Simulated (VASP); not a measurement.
# TaN (P-6m2) in VASP: further runs, part 2 of 2

VASP 6.6.1. Earlier steps stand in the parts before.

## (4) Single point, PBEsol (biaxial strain in the a-b plane: +4.5 %, then relaxed in part)

File INCAR:

```
PREC     = Accurate       # precision mode
ENCUT    = 520            # plane-wave cutoff, eV
EDIFF    = 1E-7           # SCF threshold, eV
ISMEAR   = 0              # smearing method
SIGMA    = 0.1            # smearing width, eV
LREAL    = False          # projectors in reciprocal space
LASPH    = True           # aspherical terms in the spheres
NELM     = 80             # most SCF steps
ALGO     = Normal         # electronic algorithm
ISIF     = 2              # what is computed and relaxed
LWAVE    = False          # write WAVECAR
LCHARG   = False          # write CHGCAR
GGA      = PS             # functional
NBANDS   = 15             # bands
```

File KPOINTS:

```
Automatic mesh
0
Gamma
  24 24 18
```

File POSCAR:

```
TaN
1.0
    3.0555685518      0.0000000000      0.0000000000
   -1.5277842759      2.6461999888      0.0000000000
    0.0000000000      0.0000000000      2.8290847898
Ta N
1 1
Direct
    0.3333333333      0.6666666667      0.5000000000
    0.0000000000      0.0000000000      0.0000000000
```

Potentials or basis: VASP PAW PBE potentials, release 64 (Ta_pv, N).

Run with:

```bash
> cat potpaw_PBE.64/Ta_pv/POTCAR potpaw_PBE.64/N/POTCAR > POTCAR
> mpirun -np 1 vasp_std > vasp.out
```

OUTCAR:

```text
PREC = Accurate
   ENCUT = 520
   EDIFF = 1E-7
   ISMEAR = 0
   LREAL = False
   LASPH = True
   NELM = 80
   ISIF = 2
   GGA = PS

 ion  position               nearest neighbor table
   1  0.333  0.667  0.500-   2 2.26   2 2.26   2 2.26   2 2.26   2 2.26   2 2.26
   2  0.000  0.000  0.000-   1 2.26   1 2.26   1 2.26   1 2.26   1 2.26   1 2.26

  LATTYP: Found a hexagonal cell.
 ALAT       =     3.0555685518
 C/A-ratio  =     0.9258783568

  Lattice vectors:

 A1 = (   3.0555685518,   0.0000000000,   0.0000000000)
 A2 = (  -1.5277842759,   2.6461999888,   0.0000000000)
 A3 = (   0.0000000000,   0.0000000000,   2.8290847898)

Analysis of symmetry for initial positions (statically):
=====================================================================
 Subroutine PRICEL returns:
 Original cell was already a primitive cell.

 Routine SETGRP: Setting up the symmetry group for a
 hexagonal supercell.

 Subroutine GETGRP returns: Found 12 space group operations
 (whereof 12 operations were pure point group operations)
 out of a pool of 24 trial point group operations.

The static configuration has the point symmetry D_3h.

Analysis of symmetry for dynamics (positions and initial velocities):
=====================================================================
 Subroutine PRICEL returns:
 Original cell was already a primitive cell.

 Routine SETGRP: Setting up the symmetry group for a
 hexagonal supercell.

 Subroutine GETGRP returns: Found 12 space group operations
 (whereof 12 operations were pure point group operations)
 out of a pool of 24 trial point group operations.

The dynamic configuration has the point symmetry D_3h.

 Subroutine INISYM returns: Found 12 space group operations
 (whereof 12 operations are pure point group operations),
 and found     1 'primitive' translations

----------------------------------------------------------------------------------------

                                     Primitive cell

  volume of cell :      22.8750

  direct lattice vectors                    reciprocal lattice vectors
     3.055568552  0.000000000  0.000000000     0.327271335  0.188950194  0.000000000
    -1.527784276  2.646199989  0.000000000     0.000000000  0.377900387  0.000000000
     0.000000000  0.000000000  2.829084790     0.000000000  0.000000000  0.353471202

  length of vectors
     3.055568552  3.055568552  2.829084790     0.377900387  0.377900387  0.353471202

  position of ions in fractional coordinates (direct lattice)
     0.333333333  0.666666667  0.500000000
     0.000000000  0.000000000  0.000000000

  ion indices of the primitive-cell ions
   primitive index   ion index
                 1           1
                 2           2

----------------------------------------------------------------------------------------

 KPOINTS: Automatic mesh

Automatic generation of k-mesh.
 Grid dimensions read from file:
 generate k-points for:   24   24   18

 Generating k-lattice:

  Cartesian coordinates                     Fractional coordinates (reciprocal lattice)
     0.013636306  0.007872925  0.000000000     0.041666667  0.000000000  0.000000000
     0.000000000  0.015745849  0.000000000     0.000000000  0.041666667  0.000000000
     0.000000000  0.000000000  0.019637289     0.000000000  0.000000000  0.055555556

  Length of vectors
     0.015745849  0.015745849  0.019637289

  Shift w.r.t. Gamma in fractional coordinates (k-lattice)
     0.000000000  0.000000000  0.000000000

 Subroutine IBZKPT returns following result:
 ===========================================

 Found    610 irreducible k-points:

 Following reciprocal coordinates:
            Coordinates               Weight
  0.000000  0.000000  0.000000      1.000000
  0.041667  0.000000  0.000000      6.000000
  0.083333  0.000000  0.000000      6.000000
  0.125000 -0.000000  0.000000      6.000000
  0.166667  0.000000  0.000000      6.000000
  0.208333  0.000000  0.000000      6.000000
[... 16 lines left out ...]
  0.416667  0.041667  0.000000     12.000000
  0.458333  0.041667  0.000000     12.000000
 [... further k-points ...]
   k-points           NKPTS =    610   k-points in BZ     NKDIM =    610   number of bands    NBANDS=     15
   number of dos      NEDOS =    301   number of ions     NIONS =      2
   total plane-waves  NPLWV =  13824
   dimension x,y,z NGX =    24 NGY =   24 NGZ =   24
   dimension x,y,z NGXF=    48 NGYF=   48 NGZF=   48
   ions per type =               1   1
   NGX,Y,Z   is equivalent  to a cutoff of  13.06, 13.06, 14.10 a.u.
   NGXF,Y,Z  is equivalent  to a cutoff of  26.12, 26.12, 28.21 a.u.
 SYSTEM =  unknown system
   PREC   = accura    normal or accurate (medium, high low for compatibility)
   ISTART =      0    job   : 0-new  1-cont  2-samecut
   ICHARG =      2    charge: 1-file 2-atom 10-const
   ISPIN  =      1    spin polarized calculation?
   LNONCOLLINEAR =      F non collinear calculations
   LSORBIT =      F    spin-orbit coupling
   LASPH  =      T    aspherical Exc in radial PAW
   ENCUT  =  520.0 eV  38.22 Ry    6.18 a.u.   5.68  5.68  5.26*2*pi/ulx,y,z
   NELM   =     80;   NELMIN=  2; NELMDL= -5     # of ELM steps
   EDIFF  = 0.1E-06   stopping-criterion for ELM
   LREAL  =      F    real-space projection
   EDIFFG = 0.1E-05   stopping-criterion for IOM
   NSW    =      0    number of steps for IOM
   IBRION =     -1    ionic relax: 0-MD 1-quasi-New 2-CG
   NFREE  =      0    steps in history (QN), initial steepest desc. (CG)
   ISIF   =      2    stress and relaxation
   ISYM   =      2    0-nonsym 1-usesym 2-fastsym
   POTIM  = 0.5000    time-step for ionic-motion
   TEBEG  =    0.0;   TEEND  =   0.0 temperature during run
   PSTRESS=    0.0 pullay stress
   NELECT =      16.0000    total number of electrons
   NUPDOWN=      -1.0000    fix difference up-down
   EMIN   =  10.00;   EMAX   =-10.00  energy-range for DOS
   EFERMI =   0.00;   METHOD = LEGACY
   ISMEAR =     0;   SIGMA  =   0.10  broadening in eV -4-tet -1-fermi 0-gaus
   EFERMI_NEDOS =   21; number of points for ismear=-14 and -15
   IALGO  =     38    algorithm
   IMIX   =      4    mixing-type and parameters
     AMIX     =   0.40;   BMIX     =  1.00
     AMIX_MAG =   1.60;   BMIX_MAG =  1.00
  volume/ion in A,a.u.               =      11.44        77.18
  Fermi-wavevector in a.u.,A,eV,Ry     =   1.453209  2.746166 28.732988  2.111815
  Thomas-Fermi vector in A             =   2.570502
   LORBIT       =      0    0 simple, 1 ext, 2 COOP (PROOUT), +10 PAW based schemes
   GGA     = PS    functional components
   LHFCALC =     F    Hartree Fock is set to
   AEXX    =    0.0000 exact exchange contribution
   IVDW    =     0    specifies the selected vdW correction
   LEPSILON=     F    determine dielectric tensor
   LRPA    =     F    only Hartree local field effects (RPA)
 non-spin polarized calculation
 Gauss-broadening in eV      SIGMA  =   0.10
  energy-cutoff  :      520.00
  volume of cell :       22.87
 maximum number of plane-waves:       632
 NGX is ok and might be reduce to    24

 number of electron      16.0000001 magnetization

 Free energy of the ion-electron system (eV)
  ---------------------------------------------------
  ext. energy  EPLUGINS =         0.00000000
  ---------------------------------------------------
  free energy    TOTEN  =       -23.61163392 eV

  energy without entropy =      -23.61120880  energy(sigma->0) =      -23.61142136

 E-fermi :   7.5081     XC(G=0): -13.1715

 val. band max:        7.4843628786   @ k =   0.0000   0.0000   0.3889
 cond. band min:       7.5135018112   @ k =   0.0417   0.0000   0.4444
 fundamental gap:      0.0291389326
 Fermi energy:         7.5081154326

 k-point     1 :       0.0000    0.0000    0.0000
  band No.  band energies     occupation
      1     -27.3040      2.00000
      2     -27.2756      2.00000
      3     -27.2756      2.00000
      4      -9.8543      2.00000
      5       2.7650      2.00000
      6       2.7650      2.00000
      7       3.6324      2.00000
      8       5.0442      2.00000
      9       8.8666      0.00000
     10      11.1202      0.00000
     11      11.1202      0.00000
     12      11.2945      0.00000
     13      11.2945      0.00000
     14      20.2361      0.00000
     15      20.7264      0.00000
[... 397 lines left out ...]
 k-point    24 :       0.4583    0.0417    0.0000
  band No.  band energies     occupation
      1     -27.9940      2.00000
      2     -27.4474      2.00000
      3     -27.2137      2.00000
      4      -7.8661      2.00000
      5      -0.5383      2.00000
      6       3.1139      2.00000
      7       3.8216      2.00000
      8       4.5567      2.00000
      9      10.4223      0.00000
     10      10.5866      0.00000
     11      11.8491      0.00000
     12      12.7816      0.00000
     13      14.8471      0.00000
     14      17.8545      0.00000
     15      20.6879      0.00000

 [... further k-points ...]
[... 5 lines left out ...]
  --------------------------------------------------------------------------------------
  -------------------------------------------------------------------------------------
  Total       -4.3595730     -4.3595730      0.0969616     -0.0000000     -0.0000000      0.0000000
  in kB     -305.3471528   -305.3471528      6.7912529     -0.0000000     -0.0000000      0.0000000
  external PRESSURE =    -201.3010176 kB  Pullay stress =       0.0000000 kB

 VOLUME and BASIS-vectors are now :
 -----------------------------------------------------------------------------
  energy-cutoff  :      520.00
  volume of cell :       22.87
      direct lattice vectors                 reciprocal lattice vectors
     3.055568552  0.000000000  0.000000000     0.327271335  0.188950194  0.000000000
    -1.527784276  2.646199989  0.000000000     0.000000000  0.377900387  0.000000000
     0.000000000  0.000000000  2.829084790     0.000000000  0.000000000  0.353471202

 POSITION                                       TOTAL-FORCE (eV/Angst)
 -----------------------------------------------------------------------------------
     -0.00000      1.76413      1.41454         0.000000     -0.000000      0.000000
      0.00000      0.00000      0.00000        -0.000000      0.000000      0.000000
 -----------------------------------------------------------------------------------
    total drift:                                0.000000     -0.000000     -0.000000

  FREE ENERGIE OF THE ION-ELECTRON SYSTEM (eV)
  ---------------------------------------------------
  free  energy   TOTEN  =       -23.6116339187 eV

  energy  without entropy=      -23.6112087951  energy(sigma->0) =      -23.61142136
```

Run time: 1.9 min. Hardware: 1 thread of Intel Xeon Platinum 8259CL at 2.50GHz (Skylake/Cascade Lake), shared host; peak memory 0.32 GiB.

Results:

| Item | Value |
| --- | --- |
| Free energy | -23.6116 eV |
| Pressure | -20.1 GPa |
| Band gap on the k mesh | zero (bands 8 and 9 overlap by 0.46 eV) |

Stress tensor (GPa, compression positive):
```
-30.53   0.00   0.00
  0.00 -30.53   0.00
  0.00   0.00   0.68
```

Levels at points of the mesh, in eV from the Fermi level:
| k point | band 6 | band 7 | band 8 | band 9 | band 10 | band 11 |
| --- | --- | --- | --- | --- | --- | --- |
| (0.00, 0.00, 0.00) | -4.74 | -3.88 | -2.46 | 1.36 | 3.61 | 3.61 |
| (0.50, 0.00, 0.00) | -4.40 | -3.35 | -3.29 | 3.01 | 3.17 | 4.48 |
| (0.00, 0.00, 0.50) | -3.98 | -3.98 | -0.04 | -0.04 | 2.74 | 2.74 |
| (0.50, 0.00, 0.50) | -5.90 | -5.73 | -0.25 | 3.64 | 4.59 | 5.83 |

Caveat: the cell differs from its parent crystal (biaxial strain in the a-b plane: +4.5 %, then relaxed in part); the stress differs along the axes, from -31 to 1 GPa; the PAW data sets were made with another functional, which shifts forces and pressure a little; spin-orbit coupling is left out, which moves the levels of the heavy elements.

## (5) Overview

| cell | gap on the mesh (eV) | pressure (GPa) |
| --- | --- | --- |
| a = 3.012, b = 3.012, c = 2.842 Å, angles 90.0, 90.0, 120.0°, 2 atoms | none | -14.0 |
| a = 3.056, b = 3.056, c = 2.793 Å, angles 90.0, 90.0, 120.0°, 2 atoms | none | -15.9 |
| a = 3.056, b = 3.056, c = 2.829 Å, angles 90.0, 90.0, 120.0°, 2 atoms | none | -20.1 |

Alike in all rows: task single point; level PBEsol; potentials or basis VASP PAW PBE potentials, release 64 (Ta_pv, N); no spin polarisation; k mesh 24 × 24 × 18; cutoff (eV) 520; smearing gaussian 0.1 eV.

Caveats: the PAW data sets were made with another functional, which shifts forces and pressure a little; spin-orbit coupling is left out, which moves the levels of the heavy elements; the stress differs along the axes, from -21 to 1 GPa (at least some runs); the stress differs along the axes, from -29 to 11 GPa (at least some runs); the stress differs along the axes, from -31 to 1 GPa (at least some runs).

Absolute energies hang on the potentials; compare differences alone.

The gap in the log of VASP goes by the Fermi energy; the results here count the filled bands.